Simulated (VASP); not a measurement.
# ZnCd2S3 (P4/mmm) in VASP: further runs

Runs on ZnCd2S3. Level: PBE. Tasks: single point, relaxation of cell and atoms.

All numbers are computed with VASP 6.6.1; they aren't measurements. Logs are shortened: lines on timing, memory, paths and dates and some standing lists are left out, and cuts for length are marked.

## Step 1: The cell of the first run

Symmetry: P4/mmm, No. 123, tetragonal system. The conventional cell has a = 4.858 Å, b = 4.858 Å, c = 5.711 Å, α = 90.00°, β = 90.00°, γ = 90.00°. Within 3.2 Å of Zn (site symmetry 4/mmm) lie 4 S at 2.43 Å. Within 3.8 Å of Cd (site symmetry mmm) lie 6 S at 2.86 to 3.75 Å and 4 Cd at 3.43 Å and 4 Zn at 3.75 Å. Within 3.2 Å of S (site symmetry mmm) lie 2 Zn at 2.43 Å and 2 S at 2.43 Å and 2 Cd at 2.86 Å. S (site symmetry 4/mmm) has 4 S at 2.43 Å within 3.2 Å.

The cell was generated, and may not be a known phase.

## Step 2: Single point, PBE

The input, INCAR:

```
ALGO     = Normal         # electronic algorithm
EDIFF    = 1E-7           # SCF threshold, eV
ENCUT    = 520            # plane-wave cutoff, eV
GGA      = PE             # functional
ISIF     = 2              # what is computed and relaxed
ISMEAR   = 0              # smearing method
LASPH    = True           # aspherical terms in the spheres
LCHARG   = False          # write CHGCAR
LREAL    = False          # projectors in reciprocal space
LWAVE    = False          # write WAVECAR
NBANDS   = 36             # bands
NELM     = 80             # most SCF steps
PREC     = Accurate       # precision mode
SIGMA    = 0.1            # smearing width, eV
```

The input, KPOINTS:

```
k-points
0
Gamma
  4 4 4
```

The input, POSCAR:

```
ZnCd2S3
1.0
    4.8576604049      0.0000000000      0.0000000000
    0.0000000000      4.8576604049      0.0000000000
    0.0000000000      0.0000000000      5.7106149836
Zn Cd S
1 2 3
Direct
    0.5000000000      0.5000000000      0.5000000000
    0.0000000000      0.5000000000      0.0000000000
    0.5000000000      0.0000000000      0.0000000000
    0.0000000000      0.5000000000      0.5000000000
    0.5000000000      0.0000000000      0.5000000000
    0.0000000000      0.0000000000      0.5000000000
```

Potentials or basis: VASP PAW PBE potentials, release 64 (Zn, Cd, S).

The run is started by

```
> cat potpaw_PBE.64/Zn/POTCAR potpaw_PBE.64/Cd/POTCAR potpaw_PBE.64/S/POTCAR > POTCAR
> mpirun -np 1 vasp_std > vasp.out
```

OUTCAR:

```text
EDIFF = 1E-7
   ENCUT = 520
   GGA = PE
   ISIF = 2
   ISMEAR = 0
   LASPH = True
   LREAL = False
   NELM = 80
   PREC = Accurate

 ion  position               nearest neighbor table
   1  0.500  0.500  0.500-   4 2.43   5 2.43   5 2.43   4 2.43
   2  0.000  0.500  0.000-   4 2.86   4 2.86   3 3.43   3 3.43   3 3.43   3 3.43
   3  0.500  0.000  0.000-   5 2.86   5 2.86   2 3.43   2 3.43   2 3.43   2 3.43
   4  0.000  0.500  0.500-   1 2.43   6 2.43   6 2.43   1 2.43   2 2.86   2 2.86
   5  0.500  0.000  0.500-   1 2.43   6 2.43   1 2.43   6 2.43   3 2.86   3 2.86
   6  0.000  0.000  0.500-   4 2.43   5 2.43   4 2.43   5 2.43

  LATTYP: Found a simple tetragonal cell.
 ALAT       =     4.8576604049
 C/A-ratio  =     1.1755895859

  Lattice vectors:

 A1 = (   4.8576604049,   0.0000000000,   0.0000000000)
 A2 = (   0.0000000000,   4.8576604049,   0.0000000000)
 A3 = (   0.0000000000,   0.0000000000,   5.7106149836)

Analysis of symmetry for initial positions (statically):
=====================================================================
 Subroutine PRICEL returns:
 Original cell was already a primitive cell.

 Routine SETGRP: Setting up the symmetry group for a
 simple tetragonal supercell.

 Subroutine GETGRP returns: Found 16 space group operations
 (whereof 16 operations were pure point group operations)
 out of a pool of 16 trial point group operations.

The static configuration has the point symmetry D_4h.

Analysis of symmetry for dynamics (positions and initial velocities):
=====================================================================
 Subroutine PRICEL returns:
 Original cell was already a primitive cell.

 Routine SETGRP: Setting up the symmetry group for a
 simple tetragonal supercell.

 Subroutine GETGRP returns: Found 16 space group operations
 (whereof 16 operations were pure point group operations)
 out of a pool of 16 trial point group operations.

The dynamic configuration has the point symmetry D_4h.

 Subroutine INISYM returns: Found 16 space group operations
 (whereof 16 operations are pure point group operations),
 and found     1 'primitive' translations

----------------------------------------------------------------------------------------

                                     Primitive cell

  volume of cell :     134.7526

  direct lattice vectors                    reciprocal lattice vectors
     4.857660405  0.000000000  0.000000000     0.205860418  0.000000000  0.000000000
     0.000000000  4.857660405  0.000000000     0.000000000  0.205860418  0.000000000
     0.000000000  0.000000000  5.710614984     0.000000000  0.000000000  0.175112488

  length of vectors
     4.857660405  4.857660405  5.710614984     0.205860418  0.205860418  0.175112488

  position of ions in fractional coordinates (direct lattice)
     0.500000000  0.500000000  0.500000000
     0.000000000  0.500000000  0.000000000
     0.500000000  0.000000000  0.000000000
     0.000000000  0.500000000  0.500000000
     0.500000000  0.000000000  0.500000000
     0.000000000  0.000000000  0.500000000

  ion indices of the primitive-cell ions
   primitive index   ion index
                 1           1
                 2           2
                 3           3
                 4           4
                 5           5
                 6           6

----------------------------------------------------------------------------------------

 KPOINTS: k-points

Automatic generation of k-mesh.
 Grid dimensions read from file:
 generate k-points for:    4    4    4

 Generating k-lattice:

  Cartesian coordinates                     Fractional coordinates (reciprocal lattice)
     0.051465104  0.000000000  0.000000000     0.250000000  0.000000000  0.000000000
     0.000000000  0.051465104  0.000000000     0.000000000  0.250000000  0.000000000
     0.000000000  0.000000000  0.043778122     0.000000000  0.000000000  0.250000000

  Length of vectors
     0.051465104  0.051465104  0.043778122

  Shift w.r.t. Gamma in fractional coordinates (k-lattice)
     0.000000000  0.000000000  0.000000000

 Subroutine IBZKPT returns following result:
 ===========================================

 Found     18 irreducible k-points:

 Following reciprocal coordinates:
            Coordinates               Weight
  0.000000  0.000000  0.000000      1.000000
  0.250000  0.000000  0.000000      4.000000
  0.500000  0.000000  0.000000      2.000000
  0.250000  0.250000  0.000000      4.000000
  0.500000  0.250000  0.000000      4.000000
  0.500000  0.500000  0.000000      1.000000
[... 10 lines left out ...]
  0.500000  0.250000  0.500000      4.000000
  0.500000  0.500000  0.500000      1.000000
   k-points           NKPTS =     18   k-points in BZ     NKDIM =     18   number of bands    NBANDS=     36
   number of dos      NEDOS =    301   number of ions     NIONS =      6
   total plane-waves  NPLWV =  54432
   dimension x,y,z NGX =    36 NGY =   36 NGZ =   42
   dimension x,y,z NGXF=    72 NGYF=   72 NGZF=   84
   ions per type =               1   2   3
   NGX,Y,Z   is equivalent  to a cutoff of  12.32, 12.32, 12.23 a.u.
   NGXF,Y,Z  is equivalent  to a cutoff of  24.64, 24.64, 24.45 a.u.
 SYSTEM =  unknown system
   PREC   = accura    normal or accurate (medium, high low for compatibility)
   ISTART =      0    job   : 0-new  1-cont  2-samecut
   ICHARG =      2    charge: 1-file 2-atom 10-const
   ISPIN  =      1    spin polarized calculation?
   LNONCOLLINEAR =      F non collinear calculations
   LSORBIT =      F    spin-orbit coupling
   LASPH  =      T    aspherical Exc in radial PAW
   ENCUT  =  520.0 eV  38.22 Ry    6.18 a.u.   9.03  9.03 10.62*2*pi/ulx,y,z
   NELM   =     80;   NELMIN=  2; NELMDL= -5     # of ELM steps
   EDIFF  = 0.1E-06   stopping-criterion for ELM
   LREAL  =      F    real-space projection
   EDIFFG = 0.1E-05   stopping-criterion for IOM
   NSW    =      0    number of steps for IOM
   IBRION =     -1    ionic relax: 0-MD 1-quasi-New 2-CG
   NFREE  =      0    steps in history (QN), initial steepest desc. (CG)
   ISIF   =      2    stress and relaxation
   ISYM   =      2    0-nonsym 1-usesym 2-fastsym
   POTIM  = 0.5000    time-step for ionic-motion
   TEBEG  =    0.0;   TEEND  =   0.0 temperature during run
   PSTRESS=    0.0 pullay stress
   NELECT =      54.0000    total number of electrons
   NUPDOWN=      -1.0000    fix difference up-down
   EMIN   =  10.00;   EMAX   =-10.00  energy-range for DOS
   EFERMI =   0.00;   METHOD = LEGACY
   ISMEAR =     0;   SIGMA  =   0.10  broadening in eV -4-tet -1-fermi 0-gaus
   EFERMI_NEDOS =   21; number of points for ismear=-14 and -15
   IALGO  =     38    algorithm
   IMIX   =      4    mixing-type and parameters
     AMIX     =   0.40;   BMIX     =  1.00
     AMIX_MAG =   1.60;   BMIX_MAG =  1.00
  volume/ion in A,a.u.               =      22.46       151.56
  Fermi-wavevector in a.u.,A,eV,Ry     =   1.206962  2.280828 19.820394  1.456758
  Thomas-Fermi vector in A             =   2.342614
   LORBIT       =      0    0 simple, 1 ext, 2 COOP (PROOUT), +10 PAW based schemes
   GGA     = PE    functional components
   LHFCALC =     F    Hartree Fock is set to
   AEXX    =    0.0000 exact exchange contribution
   IVDW    =     0    specifies the selected vdW correction
   LEPSILON=     F    determine dielectric tensor
   LRPA    =     F    only Hartree local field effects (RPA)
 non-spin polarized calculation
 Gauss-broadening in eV      SIGMA  =   0.10
  energy-cutoff  :      520.00
  volume of cell :      134.75
 maximum number of plane-waves:      3688
   NGX = 19   NGY = 19   NGZ = 21

 number of electron      53.9999985 magnetization

 Free energy of the ion-electron system (eV)
  ---------------------------------------------------
  ext. energy  EPLUGINS =         0.00000000
  ---------------------------------------------------
  free energy    TOTEN  =       -14.53130910 eV

  energy without entropy =      -14.52677213  energy(sigma->0) =      -14.52904062

 E-fermi :   3.0320     XC(G=0):  -9.7099

 val. band max:        2.9378296199   @ k =   0.2500   0.0000   0.5000
 cond. band min:       3.0894470068   @ k =   0.5000   0.0000   0.5000
 fundamental gap:      0.1516173869
 Fermi energy:         3.0319599767

 k-point     1 :       0.0000    0.0000    0.0000
  band No.  band energies     occupation
      1     -12.5785      2.00000
      2      -9.9443      2.00000
      3      -7.2710      2.00000
      4      -5.5851      2.00000
      5      -5.4560      2.00000
      6      -5.3126      2.00000
[... 28 lines left out ...]
     35       8.2584      0.00000
     36       8.2584      0.00000

 k-point     2 :       0.2500    0.0000    0.0000
  band No.  band energies     occupation
      1     -12.2993      2.00000
      2     -10.2523      2.00000
      3      -7.8258      2.00000
      4      -5.5027      2.00000
      5      -5.3928      2.00000
      6      -5.2950      2.00000
[... 28 lines left out ...]
     35       8.7071      0.00000
     36       9.5045      0.00000

 k-point     3 :       0.5000    0.0000    0.0000
  band No.  band energies     occupation
      1     -11.8085      2.00000
      2     -10.8642      2.00000
      3      -8.0408      2.00000
      4      -5.2891      2.00000
      5      -5.2840      2.00000
      6      -5.2597      2.00000
[... 28 lines left out ...]
     35       8.6447      0.00000
     36       9.1196      0.00000
[... 508 lines left out ...]
 k-point    17 :       0.5000    0.2500    0.5000
  band No.  band energies     occupation
      1     -11.4406      2.00000
      2     -10.6887      2.00000
      3      -9.0054      2.00000
      4      -5.4747      2.00000
      5      -5.4669      2.00000
      6      -5.4322      2.00000
[... 28 lines left out ...]
     35       8.5274      0.00000
     36       8.8208      0.00000

 k-point    18 :       0.5000    0.5000    0.5000
  band No.  band energies     occupation
      1     -10.5710      2.00000
      2     -10.5710      2.00000
      3     -10.3570      2.00000
      4      -5.5552      2.00000
      5      -5.5064      2.00000
      6      -5.5064      2.00000
[... 28 lines left out ...]
     35       8.0967      0.00000
     36       8.0967      0.00000

------------------------ aborting loop because EDIFF is reached ----------------------------------------

  FORCE on cell =-STRESS in cart. coord.  units (eV):
  Direction    XX          YY          ZZ          XY          YZ          ZX
  --------------------------------------------------------------------------------------
  -------------------------------------------------------------------------------------
  Total        0.0767828      0.0767828      0.1749064      0.0000000      0.0000000      0.0000000
  in kB        0.9129297      0.9129297      2.0795970      0.0000000      0.0000000      0.0000000
  external PRESSURE =       1.3018188 kB  Pullay stress =       0.0000000 kB

 VOLUME and BASIS-vectors are now :
 -----------------------------------------------------------------------------
  energy-cutoff  :      520.00
  volume of cell :      134.75
      direct lattice vectors                 reciprocal lattice vectors
     4.857660405  0.000000000  0.000000000     0.205860418  0.000000000  0.000000000
     0.000000000  4.857660405  0.000000000     0.000000000  0.205860418  0.000000000
     0.000000000  0.000000000  5.710614984     0.000000000  0.000000000  0.175112488

 POSITION                                       TOTAL-FORCE (eV/Angst)
 -----------------------------------------------------------------------------------
      2.42883      2.42883      2.85531         0.000000      0.000000      0.000000
      0.00000      2.42883      0.00000         0.000000      0.000000      0.000000
      2.42883      0.00000      0.00000         0.000000      0.000000      0.000000
      0.00000      2.42883      2.85531         0.000000      0.000000      0.000000
      2.42883      0.00000      2.85531         0.000000      0.000000      0.000000
      0.00000      0.00000      2.85531         0.000000      0.000000      0.000000
 -----------------------------------------------------------------------------------
    total drift:                                0.000000      0.000000     -0.000000

  FREE ENERGIE OF THE ION-ELECTRON SYSTEM (eV)
  ---------------------------------------------------
  free  energy   TOTEN  =       -14.5313091031 eV

  energy  without entropy=      -14.5267721324  energy(sigma->0) =      -14.52904062
```

Wall time 38 s (1 thread of AMD EPYC 9R45 (Zen 5), shared host); peak memory 0.23 GiB.

What came out:

```
Free energy            : -14.5313 eV
Pressure               : 0.1 GPa
Band gap on the k mesh : zero (bands 27 and 28 overlap by 2.13 eV)
```

Stress tensor (GPa, compression positive):
```
0.09 0.00 0.00
0.00 0.09 0.00
0.00 0.00 0.21
```

(Continued in part 2 of 2.)

The gap in the log of VASP goes by the Fermi energy; the results here count the filled bands.